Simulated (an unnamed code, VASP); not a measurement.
**As in VASP and in the unnamed code**

```
As
1.0
     1.86817    1.07859    3.49048
    -1.86817    1.07859    3.49048
     0.00000   -2.15718    3.49048
As
2
Direct
  0.22600 0.22600 0.22600
  0.77400 0.77400 0.77400
```

Alike in both runs: task single point; functional PBE0; k mesh 6 × 6 × 6; occupations fermi-dirac, width 0.05 eV; no spin polarisation.

```csv
,VASP,unnamed code
version,VASP 6.6.1,unnamed code
potentials or method,"VASP PAW PBE potentials, release 64 (As)",unnamed-code PAW
plane-wave cutoff (eV),520,420
valence electrons in the cell,10,30
```

|  | VASP | unnamed code | unnamed code less VASP |
| --- | --- | --- | --- |
| gap on the k mesh at the Fermi level (eV) | none | none | - |
| pressure (GPa) | 2.2 | 2.5 | +0.35 |
| traceless stress, the component that is largest in VASP (GPa) | -0.12 | -0.15 | -0.028 |
| rms of the force components (eV/Å) | 0.088 | 0.084 | -0.0048 |

Atom by atom the forces differ by 0.005 eV/Å (rms over components). A gap of «none» marks a metal or a gap that the smearing closes. VASP's potentials hold 10 valence electrons a cell and the unnamed code's 30, so a difference there can come from the potentials and not from the codes.

Run times:

- unnamed code: 16 s of wall time on 1 NVIDIA H100 GPU, with 2 threads of an AMD EPYC 7R13 (Zen 3).

Each time is that of a single run on a host shared with other jobs, which can slow it. A run may also have computed things that aren't shown. The unnamed code was a development build.
